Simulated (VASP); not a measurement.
The system is Mg2BeS3.

```
Mg Be S
1.0
     4.35460    0.00000    0.00000
    -2.17730    3.77120    0.00000
     0.00000    0.00000    8.43720
Mg Be S
2 1 3
Direct
  0.00000 0.00000 0.50000
  0.66667 0.33333 0.00000
  0.66667 0.33333 0.50000
  0.33333 0.66667 0.00000
  0.33333 0.66667 0.50000
  0.00000 0.00000 0.00000
```

The cell was generated, and may not be a known phase.

* Program: VASP 6.6.1
* Task: relaxation of cell and atoms
* Functional: PBE
* Potentials or basis: VASP PAW PBE potentials, release 64 (Mg, Be, S)
* Cutoff: 600 eV
* k mesh: 3 × 3 × 2
* Occupations: gaussian, width 0.15 eV
* Spin: no spin polarisation

At the start: pressure 5.9 GPa; volume 23.09 Å³/atom.

**Question.** How do energy, volume and symmetry change on relaxing?

**Answer.** Over 8 steps the energy falls by 93.2 meV/atom and the volume is 21.21 Å³/atom (-8.1 %); space group P-6m2 (No. 187, to 0.1 Å) before and after.

Step by step:
```tsv
step	energy change (eV)	largest force (eV/Å)	pressure (GPa)	volume (Å³)
1	0.0000	0.0000	5.90	138.56
2	-0.3070	0.0000	-2.36	156.06
3	-0.3606	0.0000	-0.46	150.69
4	-0.3708	0.0000	-0.47	149.37
5	-0.4040	0.0000	-0.52	145.41
6	-0.4804	0.0000	-0.63	137.49
7	-0.5516	0.0000	0.08	121.65
8	-0.5590	0.0000	-0.36	127.27
```

Final structure:
```
CELL_PARAMETERS angstrom
4.55591 0.00000 0.00000
-2.27795 3.94553 0.00000
0.00000 0.00000 7.08036
ATOMIC_POSITIONS crystal
Mg 0.00000 0.00000 0.50000
Mg 0.66667 0.33333 0.00000
Be 0.66667 0.33333 0.50000
S 0.33333 0.66667 0.00000
S 0.33333 0.66667 0.50000
S 0.00000 0.00000 0.00000
```

Caveat: the k points lie up to 0.53 Å⁻¹ apart in the final cell; a cell axis changed by over 15 % at a fixed basis, so the end point is rough.

The PBE cell relaxation behind this (6 atoms in its input) took 4.2 min on one MPI rank of Intel Xeon 8481C. Command: `mpirun -np 1 vasp_std > vasp.out`. The host was shared, so the time is rough.
